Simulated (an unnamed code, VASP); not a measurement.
**Two plane-wave programs on Hg2SeO**

File POSCAR:

```
Hg2SeO
1.0
    4.0755802718      0.0000000000      0.0000000000
    0.0000000000      4.0755802718      0.0000000000
    0.0000000000      0.0000000000      5.5108812283
O Hg Se
1 2 1
Direct
    0.0000000000      0.0000000000      0.0000000000
    0.0000000000      0.5000000000      0.8050886442
    0.5000000000      0.0000000000      0.1949113558
    0.5000000000      0.5000000000      0.5000000000
```

INCAR.step1

```
ALGO = Normal
EDIFF = 1E-5
ENCUT = 660
GGA = PE
GGA_COMPAT = False
ISMEAR = -1
LASPH = True
LCHARG = False
LREAL = False
LWAVE = True
NBANDS = 26
NELM = 120
PREC = Accurate
SIGMA = 0.02
```

INCAR.step2

```
ALGO = Normal
EDIFF = 1E-6
ENCUT = 660
GGA_COMPAT = False
ISIF = 2
ISMEAR = -1
ISTART = 1
LASPH = True
LCHARG = False
LMIXTAU = True
LREAL = False
LWAVE = False
METAGGA = R2SCAN
NBANDS = 26
NELM = 120
PREC = Accurate
SIGMA = 0.02
```

Contents of KPOINTS:

```
k-points
0
Gamma
  4 4 4
```

Input for the unnamed code:

```yaml
crystal:
  lattice:
    - [4.0755802718, 0.0, 0.0]
    - [0.0, 4.0755802718, 0.0]
    - [0.0, 0.0, 5.5108812283]
  atoms:
    - { symbol: O, position: [0.0, 0.0, 0.0] }
    - { symbol: Hg, position: [0.0, 0.5, 0.8050886442] }
    - { symbol: Se, position: [0.5, 0.5, 0.5] }
    - { symbol: Hg, position: [0.5, 0.0, 0.1949113558] }
kpoints:
  mp_grid: { grid: [4, 4, 4] }
hamiltonian:
  xc: r2scan
scf:
  occupations: { method: fermi_dirac, width: 0.02 }
  n_extra_bands: 5
  convergence: { dr2_threshold: 0.0001 }
  max_iter: 85
output:
  forces: true
  stress: true
  eigenvalues: true
```

Alike in both runs: task single point; functional r2SCAN; k mesh 4 × 4 × 4; occupations fermi-dirac, width 0.02 eV; no spin polarisation.

|  | VASP | unnamed code |
| --- | --- | --- |
| version | VASP 6.6.1 | unnamed code |
| potentials or method | VASP PAW PBE potentials, release 64 (O, Hg, Se) | plane waves |
| plane-wave cutoff (eV) | 660 | 500 |
| valence electrons in the cell | 36 | 62 |

|  | VASP | unnamed code | unnamed code less VASP |
| --- | --- | --- | --- |
| pressure (GPa) | 0.7 | 0.1 | -0.59 |
| rms of the force components (eV/Å) | 0.018 | 0.001 | -0.0171 |

VASP's potentials were made for PBE, not for r2SCAN. VASP's potentials hold 36 valence electrons a cell and the unnamed code's 62, so a difference there can come from the potentials and not from the codes. The unnamed code's warnings: force scf threshold loose, stress scf threshold loose.

The k mesh is coarse, so the values compare programs but aren't converged. Neither program's run includes spin-orbit coupling.

Time and hardware:

|  | unnamed code | VASP |
| --- | --- | --- |
| wall time | 6 s | not given |
| run on | 4 threads | 1 core |
| processor | not recorded | AMD EPYC 9R45 (Zen 5) |
| launch command | `dft run input.yaml --threads 4 --pin off --max-ram 3686MiB --backend cpu --events-out ev --progress --plain --runs-dir out` | `mpirun -np 1 vasp_std > vasp.out` |

Each time is that of a single run on a host shared with other jobs, which can slow it. A run may also have computed things that aren't shown. The unnamed code was a development build.
